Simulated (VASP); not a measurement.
# ZnSe (F-43m) in VASP: single point with r2SCAN

Aim: the single point of ZnSe with r2SCAN.

Program: VASP 6.6.1. These are calculated values, not measurements. Logs are shortened: lines on timing, memory, paths and dates and some standing lists are left out, and cuts for length are marked.

### Step 1. The cell of the first run

The structure is cubic, space group F-43m (No. 216). The conventional cell has a = 5.733 Å, b = 5.733 Å, c = 5.733 Å, α = 90.00°, β = 90.00°, γ = 90.00°. Within 3.3 Å of Zn (site symmetry -43m) lie 4 Se at 2.48 Å. Within 3.3 Å of Se (site symmetry -43m) lie 4 Zn at 2.48 Å.

### Step 2. Single point, r2SCAN

POSCAR

```
ZnSe
1.0
    0.0000000000      2.8664716551      2.8664716551
    2.8664716551      0.0000000000      2.8664716551
    2.8664716551      2.8664716551      0.0000000000
Zn Se
1 1
Direct
    0.0000000000      0.0000000000      0.0000000000
    0.2500000000      0.2500000000      0.2500000000
```

INCAR.step1

```
  PREC = Accurate
  ENCUT = 550
  ISMEAR = 0
  SIGMA = 0.02
  LREAL = F
  LASPH = T
  NELM = 120
  NBANDS = 16
  GGA = PE
  ALGO = Normal
  EDIFF = 1E-5
  LWAVE = T
  LCHARG = F
  GGA_COMPAT = F
```

INCAR.step2

```
  PREC = Accurate
  ENCUT = 550
  EDIFF = 1E-6
  ISMEAR = 0
  SIGMA = 0.02
  LREAL = F
  LASPH = T
  NELM = 120
  ALGO = Normal
  ISIF = 2
  LWAVE = F
  LCHARG = T
  METAGGA = R2SCAN
  LMIXTAU = T
  LELF = T
  LVHAR = T
  NBANDS = 16
  ISTART = 1
  GGA_COMPAT = F
```

KPOINTS

```
Automatic mesh
0
Gamma
  8 8 8
```

Potentials or basis: VASP PAW PBE potentials, release 64 (Zn, Se).

Run with:

```sh
cat potpaw_PBE.64/Zn/POTCAR potpaw_PBE.64/Se/POTCAR > POTCAR
cp INCAR.step1 INCAR
mpirun -np 1 vasp_std > vasp.out
cp INCAR.step2 INCAR
mpirun -np 1 vasp_std > vasp.out
```

OUTCAR:

```text
PREC = Accurate
   ENCUT = 550
   EDIFF = 1E-6
   ISMEAR = 0
   LREAL = F
   LASPH = T
   NELM = 120
   ISIF = 2
   METAGGA = R2SCAN
   ISTART = 1

 ion  position               nearest neighbor table
   1  0.000  0.000  0.000-   2 2.48   2 2.48   2 2.48   2 2.48
   2  0.250  0.250  0.250-   1 2.48   1 2.48   1 2.48   1 2.48

  LATTYP: Found a face centered cubic cell.
 ALAT       =     5.7329433102

  Lattice vectors:

 A1 = (   0.0000000000,   2.8664716551,   2.8664716551)
 A2 = (   2.8664716551,   0.0000000000,   2.8664716551)
 A3 = (   2.8664716551,   2.8664716551,   0.0000000000)

Analysis of symmetry for initial positions (statically):
=====================================================================
 Subroutine PRICEL returns:
 Original cell was already a primitive cell.

 Routine SETGRP: Setting up the symmetry group for a
 face centered cubic supercell.

 Subroutine GETGRP returns: Found 24 space group operations
 (whereof 24 operations were pure point group operations)
 out of a pool of 48 trial point group operations.

The static configuration has the point symmetry T_d .

Analysis of symmetry for dynamics (positions and initial velocities):
=====================================================================
 Subroutine PRICEL returns:
 Original cell was already a primitive cell.

 Routine SETGRP: Setting up the symmetry group for a
 face centered cubic supercell.

 Subroutine GETGRP returns: Found 24 space group operations
 (whereof 24 operations were pure point group operations)
 out of a pool of 48 trial point group operations.

The dynamic configuration has the point symmetry T_d .

 Subroutine INISYM returns: Found 24 space group operations
 (whereof 24 operations are pure point group operations),
 and found     1 'primitive' translations

----------------------------------------------------------------------------------------

                                     Primitive cell

  volume of cell :      47.1056

  direct lattice vectors                    reciprocal lattice vectors
     0.000000000  2.866471655  2.866471655    -0.174430471  0.174430471  0.174430471
     2.866471655  0.000000000  2.866471655     0.174430471 -0.174430471  0.174430471
     2.866471655  2.866471655  0.000000000     0.174430471  0.174430471 -0.174430471

  length of vectors
     4.053803091  4.053803091  4.053803091     0.302122438  0.302122438  0.302122438

  position of ions in fractional coordinates (direct lattice)
[... 79 lines left out ...]
   EDIFF  = 0.1E-05   stopping-criterion for ELM
   LREAL  =      F    real-space projection
   EDIFFG = 0.1E-04   stopping-criterion for IOM
   NSW    =      0    number of steps for IOM
   IBRION =     -1    ionic relax: 0-MD 1-quasi-New 2-CG
   NFREE  =      0    steps in history (QN), initial steepest desc. (CG)
   ISIF   =      2    stress and relaxation
   ISYM   =      2    0-nonsym 1-usesym 2-fastsym
   POTIM  = 0.5000    time-step for ionic-motion
   TEBEG  =    0.0;   TEEND  =   0.0 temperature during run
   PSTRESS=    0.0 pullay stress
   NELECT =      18.0000    total number of electrons
   NUPDOWN=      -1.0000    fix difference up-down
   EMIN   =  10.00;   EMAX   =-10.00  energy-range for DOS
   EFERMI =   0.00;   METHOD = LEGACY
   ISMEAR =     0;   SIGMA  =   0.02  broadening in eV -4-tet -1-fermi 0-gaus
   EFERMI_NEDOS =   21; number of points for ismear=-14 and -15
   IALGO  =     38    algorithm
   IMIX   =      4    mixing-type and parameters
     AMIX     =   0.40;   BMIX     =  1.00
     AMIX_MAG =   1.60;   BMIX_MAG =  1.00
  volume/ion in A,a.u.               =      23.55       158.94
  Fermi-wavevector in a.u.,A,eV,Ry     =   1.187977  2.244951 19.201756  1.411289
  Thomas-Fermi vector in A             =   2.324117
   LORBIT       =      0    0 simple, 1 ext, 2 COOP (PROOUT), +10 PAW based schemes
   METAGGA = R2SCAN    functional components
   LHFCALC =     F    Hartree Fock is set to
   AEXX    =    0.0000 exact exchange contribution
   IVDW    =     0    specifies the selected vdW correction
   LEPSILON=     F    determine dielectric tensor
   LRPA    =     F    only Hartree local field effects (RPA)
 non-spin polarized calculation
 Gauss-broadening in eV      SIGMA  =   0.02
  energy-cutoff  :      550.00
  volume of cell :       47.11
 maximum number of plane-waves:      1411
   NGX = 15   NGY = 15   NGZ = 15

 number of electron      18.0000014 magnetization

 Free energy of the ion-electron system (eV)
  ---------------------------------------------------
  ext. energy  EPLUGINS =         0.00000000
  ---------------------------------------------------
  free energy    TOTEN  =       -24.89818526 eV

  energy without entropy =      -24.89818526  energy(sigma->0) =      -24.89818526

 E-fermi :   1.1118     XC(G=0):  -9.7531

 val. band max:        1.0080260546   @ k =   0.0000   0.0000   0.0000
 cond. band min:       2.7268539098   @ k =   0.0000   0.0000   0.0000
 fundamental gap:      1.7188278552
 Fermi energy:         1.1117981316

 k-point     1 :       0.0000    0.0000    0.0000
  band No.  band energies     occupation
      1     -12.4830      2.00000
      2      -5.5694      2.00000
      3      -5.5694      2.00000
      4      -5.5694      2.00000
      5      -5.1955      2.00000
      6      -5.1955      2.00000
[... 433 lines left out ...]
      3      -5.4293      2.00000
      4      -5.2249      2.00000
      5      -5.1893      2.00000
      6      -5.0048      2.00000
[... 8 lines left out ...]
     15      14.3117      0.00000
     16      15.1535      0.00000

 [... further k-points ...]

------------------------ aborting loop because EDIFF is reached ----------------------------------------

  FORCE on cell =-STRESS in cart. coord.  units (eV):
  Direction    XX          YY          ZZ          XY          YZ          ZX
  --------------------------------------------------------------------------------------
  -------------------------------------------------------------------------------------
  Total       -0.6136863     -0.6136863     -0.6136863     -0.0000000     -0.0000000     -0.0000000
  in kB      -20.8729611    -20.8729611    -20.8729611     -0.0000000     -0.0000000     -0.0000000
  external PRESSURE =     -20.8729611 kB  Pullay stress =       0.0000000 kB

 VOLUME and BASIS-vectors are now :
 -----------------------------------------------------------------------------
  energy-cutoff  :      550.00
  volume of cell :       47.11
      direct lattice vectors                 reciprocal lattice vectors
     0.000000000  2.866471655  2.866471655    -0.174430471  0.174430471  0.174430471
     2.866471655  0.000000000  2.866471655     0.174430471 -0.174430471  0.174430471
     2.866471655  2.866471655  0.000000000     0.174430471  0.174430471 -0.174430471

 POSITION                                       TOTAL-FORCE (eV/Angst)
 -----------------------------------------------------------------------------------
      0.00000      0.00000      0.00000        -0.000000     -0.000000     -0.000000
      1.43324      1.43324      1.43324         0.000000      0.000000      0.000000
 -----------------------------------------------------------------------------------
    total drift:                                0.000000      0.000000      0.000000

  FREE ENERGIE OF THE ION-ELECTRON SYSTEM (eV)
  ---------------------------------------------------
  free  energy   TOTEN  =       -24.8981852587 eV

  energy  without entropy=      -24.8981852587  energy(sigma->0) =      -24.89818526
```

OUTCAR.step1:

```text
PREC = Accurate
   ENCUT = 550
   ISMEAR = 0
   LREAL = F
   LASPH = T
[... 676 lines left out ...]
 -----------------------------------------------------------------------------------
      0.00000      0.00000      0.00000         0.000000     -0.000000     -0.000000
      1.43324      1.43324      1.43324        -0.000000      0.000000      0.000000
 -----------------------------------------------------------------------------------
    total drift:                                0.000001      0.000001      0.000001

  FREE ENERGIE OF THE ION-ELECTRON SYSTEM (eV)
  ---------------------------------------------------
  free  energy   TOTEN  =        -6.0323110849 eV

  energy  without entropy=       -6.0323110849  energy(sigma->0) =       -6.03231108
```

Run time: 52 s. Hardware: 1 thread of Intel Xeon 8481C, shared host; peak memory 0.19 GiB.

What came out:

| Quantity | Value |
| --- | --- |
| Free energy | -24.8982 eV |
| Pressure | -2.1 GPa |
| Band gap on the k mesh | 1.72 eV |

Levels at points of the mesh, in eV from the valence-band top:
| k point | band 5 | band 6 | band 7 | band 8 | band 9 | band 10 | band 11 | band 12 | band 13 | band 14 |
| --- | --- | --- | --- | --- | --- | --- | --- | --- | --- | --- |
| (0.00, 0.00, 0.00) | -6.20 | -6.20 | 0.00 | 0.00 | 0.00 | 1.72 | 6.33 | 6.33 | 6.33 | 10.44 |
| (0.50, 0.00, 0.00) | -6.19 | -6.06 | -5.08 | -0.83 | -0.83 | 2.99 | 6.87 | 6.87 | 8.96 | 11.51 |
| (0.50, 0.50, 0.00) | -6.16 | -6.04 | -4.64 | -2.11 | -2.11 | 3.41 | 3.87 | 11.24 | 11.82 | 11.82 |

Caveat: the PAW data sets were made with another functional, which shifts forces and pressure a little.
